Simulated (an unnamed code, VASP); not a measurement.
# One calculation of BePd, two programs

The input INCAR:

```
SYSTEM = BePd
  PREC = Accurate
  ENCUT = 600
  EDIFF = 1E-7
  ISMEAR = -1
  SIGMA = 0.15
  LREAL = .FALSE.
  LASPH = .TRUE.
  NELM = 120
  ALGO = Normal
  ISIF = 3
  LWAVE = .FALSE.
  LCHARG = .FALSE.
  IBRION = 2
  NSW = 80
  EDIFFG = -0.001
  GGA_COMPAT = .FALSE.
  NELMIN = 4
```

The input KPOINTS:

```
Automatic mesh
0
G
  14 14 14
  0 0 0
```

File POSCAR:

```
BePd
1.0
    2.7725566101      0.0000000000      0.0000000000
    0.0000000000      2.7725566101      0.0000000000
    0.0000000000      0.0000000000      2.7725566101
Be Pd
1 1
Direct
    0.0000000000      0.0000000000      0.0000000000
    0.5000000000      0.5000000000      0.5000000000
```

Input for the unnamed code:

```yaml
crystal:
  lattice:
    - [2.7725566101, 0.0, 0.0]
    - [0.0, 2.7725566101, 0.0]
    - [0.0, 0.0, 2.7725566101]
  atoms:
    - { symbol: Be, position: [0.0, 0.0, 0.0] }
    - { symbol: Pd, position: [0.5, 0.5, 0.5] }
basis:
  ecutwfc: 420
kpoints:
  mp_grid: { grid: [14, 14, 14] }
hamiltonian:
  xc: lda
scf:
  occupations: { method: fermi_dirac, width: 0.15 }
output:
  forces: true
  stress: true
  eigenvalues: true
  write_density: true
  write_potential: true
  elf: true
  volumetric_format: npy
relax:
  adjacent_minimum: "off"
  f_tol: 0.001
  max_steps: 60
  cell: { stress_tol: 0.01 }
```

Alike in both runs: task relaxation of cell and atoms; functional LDA; k mesh 14 × 14 × 14; occupations fermi-dirac, width 0.15 eV; no spin polarisation.

|  | VASP | unnamed code |
| --- | --- | --- |
| version | VASP 6.6.1 | unnamed code |
| potentials or method | VASP PAW LDA potentials, release 64 (Be, Pd) | scalar-relativistic, plane waves, PAW |
| plane-wave cutoff (eV) | 600 | 420 |
| valence electrons in the cell | 12 | 20 |

VASP gave:

```
gap on the k mesh at the Fermi level, each at its own relaxed structure (eV)  : none
relaxed volume (Å³/atom)                                                      : 10.70
relaxed length of the cell vector where the two differ most in proportion (Å) : 2.776
```

Task: Which values does the unnamed code return?

Result: gap on the k mesh at the Fermi level, each at its own relaxed structure (eV): none; relaxed volume (Å³/atom): 10.67; relaxed length of the cell vector where the two differ most in proportion (Å): 2.774.

LDA's correlation is that of Perdew and Zunger in VASP and of Perdew and Wang (1992) in the unnamed code. A gap of «none» marks a metal or a gap that the smearing closes. VASP's potentials hold 12 valence electrons a cell and the unnamed code's 20, so a difference there can come from the potentials and not from the codes.

How long it took:

|  | unnamed code | VASP |
| --- | --- | --- |
| wall time | 7.9 s | not given |
| run on | 1 thread | 1 core |
| processor | Arm Neoverse V2 | Intel Xeon (Emerald Rapids) |
| launch command | `dft run input.yaml --threads 1 --pin off --max-ram 3072MiB --backend cpu --events-out ev --progress --plain --runs-dir out` | `mpirun -np 1 vasp_std > vasp.out` |

Each time is that of a single run on a shared host, so it is rough. The unnamed code's time covers its whole relaxation, of 4 steps. The unnamed code was a development build.
